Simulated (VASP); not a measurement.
Runs of VASP 6.6.1 on BN. The structure is that of space group P6_3/mmc (No. 194), or close to it. The cells are those of the table. 

```csv
task,level,potentials or basis,cell,k mesh,cutoff (eV),smearing,gap on the mesh (eV),pressure (GPa)
relaxation of cell and atoms,RPBE,"VASP PAW PBE potentials, release 64 (N_h, B_h)","relaxed from a = 2.498, b = 2.498, c = 6.636 Å, angles 90.0, 90.0, 120.0°, 4 atoms",12 × 12 × 4,1330,fermi-dirac 0.05 eV,4.58,0.1
single point,PBE,"VASP PAW PBE potentials, release 64 (N, B)","a = 2.498, b = 2.498, c = 6.636 Å, angles 90.0, 90.0, 120.0°, 4 atoms",12 × 12 × 4,600,fermi-dirac 0.02 eV,4.29,5.0
single point,PBEsol,"VASP PAW PBE potentials, release 64 (N, B)","a = 2.547, b = 2.547, c = 6.766 Å, angles 90.0, 90.0, 120.0°, 4 atoms",12 × 12 × 4,600,fermi-dirac 0.05 eV,4.12,(b)
single point,PBEsol,"VASP PAW PBE potentials, release 64 (N, B)","a = 2.447, b = 2.447, c = 6.500 Å, angles 90.0, 90.0, 120.0°, 4 atoms",12 × 12 × 4,600,fermi-dirac 0.05 eV,(a),19.6
single point,PBE,"VASP PAW PBE potentials, release 64 (N, B)","a = 2.498, b = 2.498, c = 6.636 Å, angles 90.0, 90.0, 120.0°, 4 atoms",9 × 9 × 2,600,gaussian 0.01 eV,4.41,5.0
```

Alike in all rows: no spin polarisation.

Estimate the missing entries.

(a) 4.24; (b) -10.9.

Caveats: some runs use coarse meshes; this functional lacks dispersion, which binds layers or chains, so the pressure and a relaxed spacing across them are unreliable; the PAW data sets were made with another functional, which shifts forces and pressure a little (at least some runs); the cell stands under pressure (at least some runs); the stress differs along the axes, from -16 to 0 GPa (at least some runs); the stress differs along the axes, from 1 to 29 GPa (at least some runs).

A k mesh can miss the band edges.

Wall times with 4 atoms in the input: PBEsol single point (2 runs), 21 to 22 s each on one MPI rank of Intel Xeon Platinum 8488C (Sapphire Rapids); PBE single point (2 runs), 18 to 38 s each on one MPI rank of Intel Xeon 8481C; RPBE cell relaxation, 12 min on one MPI rank of Intel Xeon Platinum 8259CL (Skylake/Cascade Lake). Launch command: `mpirun -np 1 vasp_std > vasp.out`. The times give a sense of scale, and aren't a controlled comparison. The hosts were shared, so the times are rough.
